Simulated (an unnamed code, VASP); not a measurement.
One calculation of In3As, two programs

Contents of INCAR:

```
PREC = Accurate
ENCUT = 520
EDIFF = 1E-6
ISMEAR = 0
SIGMA = 0.15
LREAL = F
LASPH = T
NELM = 60
ALGO = Fast
ISIF = 2
LWAVE = F
LCHARG = F
GGA = PE
IVDW = 12
NBANDS = 30
```

File KPOINTS:

```
regular mesh
0
Gamma
  12 12 12
```

Contents of POSCAR:

```
In3As
1.0
    4.3307752076      0.0000000000      0.0000000000
    0.0000000000      4.3307752076      0.0000000000
    0.0000000000      0.0000000000      5.1969302492
In As
3 1
Direct
    0.0000000000      0.5000000000      0.5000000000
    0.5000000000      0.0000000000      0.5000000000
    0.5000000000      0.5000000000      0.0000000000
    0.0000000000      0.0000000000      0.0000000000
```

Input for the unnamed code:

```yaml
crystal:
  lattice:
    - [4.3307752076, 0.0, 0.0]
    - [0.0, 4.3307752076, 0.0]
    - [0.0, 0.0, 5.1969302492]
  atoms:
    - { symbol: In, position: [0.0, 0.5, 0.5] }
    - { symbol: In, position: [0.5, 0.0, 0.5] }
    - { symbol: In, position: [0.5, 0.5, 0.0] }
    - { symbol: As, position: [0.0, 0.0, 0.0] }
basis:
  ecutwfc: 420
kpoints:
  mp_grid: { grid: [12, 12, 12] }
hamiltonian:
  xc: pbe
  dispersion: d3bj
scf:
  occupations: { method: gaussian, width: 0.15 }
output:
  forces: true
  stress: true
  eigenvalues: true
```

Alike in both runs: task single point; functional PBE; dispersion D3(BJ); k mesh 12 × 12 × 12; occupations gaussian, width 0.15 eV; no spin polarisation.

```csv
,VASP,unnamed code
version,VASP 6.6.1,unnamed code
potentials or method,"VASP PAW PBE potentials, release 64 (In_d, As)","scalar-relativistic, plane waves, PAW"
plane-wave cutoff (eV),520,420
valence electrons in the cell,44,54
```

|  | VASP | unnamed code | unnamed code less VASP |
| --- | --- | --- | --- |
| gap on the k mesh at the Fermi level (eV) | none | none | - |
| pressure (GPa) | 0.0 | 0.0 | 0.00 |
| traceless stress, the component that is largest in VASP (GPa) | -0.49 | -0.48 | +0.009 |

A gap of «none» marks a metal or a gap that the smearing closes. VASP's potentials hold 44 valence electrons a cell and the unnamed code's 54, so a difference there can come from the potentials and not from the codes.

Cost of the runs:

- unnamed code: 20 s of wall time on 1 thread of an Intel Xeon 6975P-C (Granite Rapids), started by `dft run input.yaml --threads 1 --pin off --max-ram 2560MiB --backend cpu --events-out ev --progress --plain --runs-dir out`.

Each time is that of a single run on a host shared with other jobs, which can slow it. A time includes anything else that the run computed. The unnamed code was a development build. These times show the scale of the cost.
